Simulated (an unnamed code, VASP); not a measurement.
**InSe in VASP and in the unnamed code**

```xyz
8
Lattice="4.0473 0.0000 0.0000 -2.0237 3.5051 0.0000 0.0000 0.0000 18.0521" Properties=species:S:1:pos:R:3 pbc="T T T"
In    0.0000    2.3367    1.3971
In    0.0000    2.3367   16.6550
In    0.0000    0.0000    7.6289
In    0.0000    0.0000   10.4231
Se    0.0000    2.3367    6.3721
Se    0.0000    2.3367   11.6800
Se    2.0237    1.1684    2.6537
Se    2.0237    1.1684   15.3984
```

Alike in both runs: functional BLYP; k mesh 8 × 8 × 2; occupations fermi-dirac, width 0.05 eV; no spin polarisation.

```csv
,VASP,unnamed code
version,VASP 6.6.1,unnamed code
potentials or method,"VASP PAW PBE potentials, release 64 (In_d, Se)",unnamed-code PAW
plane-wave cutoff (eV),520,420
valence electrons in the cell,76,116
task,single point,band structure
```

The unnamed code gave:

- gap on the k mesh at the Fermi level (eV): 0.65
- least direct gap on the mesh (eV): 0.65
- pressure (GPa): 3.9
- traceless stress, the component that is largest in VASP (GPa): -0.77
- rms of the force components (eV/Å): 0.190

Q: Estimate VASP's values.

A: gap on the k mesh at the Fermi level (eV): 0.67; least direct gap on the mesh (eV): 0.67; pressure (GPa): 4.0; traceless stress, the component that is largest in VASP (GPa): -0.77; rms of the force components (eV/Å): 0.204.

VASP's potentials were made for PBE, not for BLYP. Atom by atom the forces differ by 0.015 eV/Å (rms over components). VASP's potentials hold 76 valence electrons a cell and the unnamed code's 116, so a difference there can come from the potentials and not from the codes.

Cost of the runs:

|  | VASP | unnamed code |
| --- | --- | --- |
| wall time | not given | 46 s |
| run on | 1 core | 4 threads |
| processor | Intel Xeon 6975P-C (Granite Rapids) | Arm Neoverse V1 |
| launch command | `mpirun -np 1 vasp_std > vasp.out` | `dft run input.yaml --threads 4 --pin off --max-ram 11264MiB --backend cpu --events-out ev --progress --plain --runs-dir out` |

Each run was timed once on a shared host, so it is rough. A time includes anything else that the run computed. The unnamed code was a development build.
